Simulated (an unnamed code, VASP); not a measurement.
## One calculation of LaCuIr4, two programs

File INCAR:

```
SYSTEM = LaCuIr4
  ALGO = Fast
  EDIFF = 1E-6
  EDIFFG = -0.01
  ENCUT = 600
  GGA = PE
  IBRION = 2
  ISIF = 3
  ISMEAR = 0
  LASPH = .True.
  LCHARG = .False.
  LREAL = .False.
  LWAVE = .False.
  NELM = 60
  NSW = 100
  PREC = Accurate
  SIGMA = 0.1
```

File KPOINTS:

```
k-points
0
Gamma
  10 10 10
  0 0 0
```

POSCAR

```
LaCuIr4
1.0
    0.0000000000      3.7655403753      3.7655403753
    3.7655403753      0.0000000000      3.7655403753
    3.7655403753      3.7655403753      0.0000000000
La Cu Ir
1 1 4
Direct
    0.0000000000      0.0000000000      0.0000000000
    0.2500000000      0.2500000000      0.2500000000
    0.6245980648      0.6245980648      0.1262058055
    0.6245980648      0.1262058055      0.6245980648
    0.1262058055      0.6245980648      0.6245980648
    0.6245980648      0.6245980648      0.6245980648
```

Input for the unnamed code:

```yaml
crystal:
  lattice:
    - [0.0, 3.7655403753, 3.7655403753]
    - [3.7655403753, 0.0, 3.7655403753]
    - [3.7655403753, 3.7655403753, 0.0]
  atoms:
    - { symbol: La, position: [0.0, 0.0, 0.0] }
    - { symbol: Cu, position: [0.25, 0.25, 0.25] }
    - { symbol: Ir, position: [0.6245980648, 0.6245980648, 0.1262058055] }
    - { symbol: Ir, position: [0.6245980648, 0.1262058055, 0.6245980648] }
    - { symbol: Ir, position: [0.1262058055, 0.6245980648, 0.6245980648] }
    - { symbol: Ir, position: [0.6245980648, 0.6245980648, 0.6245980648] }
basis:
  ecutwfc: 420
kpoints:
  mp_grid: { grid: [10, 10, 10] }
hamiltonian:
  xc: pbe
scf:
  occupations: { method: gaussian, width: 0.1 }
output:
  forces: true
  stress: true
  eigenvalues: true
  write_density: true
  write_potential: true
  elf: true
  volumetric_format: npy
relax:
  adjacent_minimum: "off"
  f_tol: 0.01
  max_steps: 80
  cell: { stress_tol: 0.05 }
```

Change from the starting cell: species swapped into the YbCu4Au type (F-43m, No. 216).

Alike in both runs: task relaxation of cell and atoms; functional PBE; k mesh 10 × 10 × 10; occupations gaussian, width 0.1 eV; no spin polarisation.

```csv
,VASP,unnamed code
version,VASP 6.6.1,unnamed code
potentials or method,"VASP PAW PBE potentials, release 64 (La, Cu, Ir)","scalar-relativistic, plane waves, PAW"
plane-wave cutoff (eV),600,420
valence electrons in the cell,58,98
```

The unnamed code gave:

- gap on the k mesh at the Fermi level, each at its own relaxed structure (eV): none
- relaxed volume (Å³/atom): 17.80
- relaxed length of the cell vector where the two differ most in proportion (Å): 5.325

Question: Which values does VASP return?

Answer: gap on the k mesh at the Fermi level, each at its own relaxed structure (eV): none; relaxed volume (Å³/atom): 17.81; relaxed length of the cell vector where the two differ most in proportion (Å): 5.327.

A gap of «none» marks a metal or a gap that the smearing closes. VASP's potentials hold 58 valence electrons a cell and the unnamed code's 98, so a difference there can come from the potentials and not from the codes.

Spin-orbit coupling is off throughout.

How long it took:

|  | unnamed code | VASP |
| --- | --- | --- |
| wall time | 56 s | not given |
| run on | 1 thread | 1 core |
| processor | Intel Xeon 6975P-C (Granite Rapids) | Intel Xeon 6975P-C (Granite Rapids) |
| launch command | `dft run input.yaml --threads 1 --pin off --max-ram 2560MiB --backend cpu --events-out ev --progress --plain --runs-dir out` | `mpirun -np 1 vasp_std > vasp.out` |

Each run was timed once on a host shared with other jobs, which can slow it. The unnamed code's time covers its whole relaxation, of 4 steps. The unnamed code was a development build. These times show the scale of the cost.
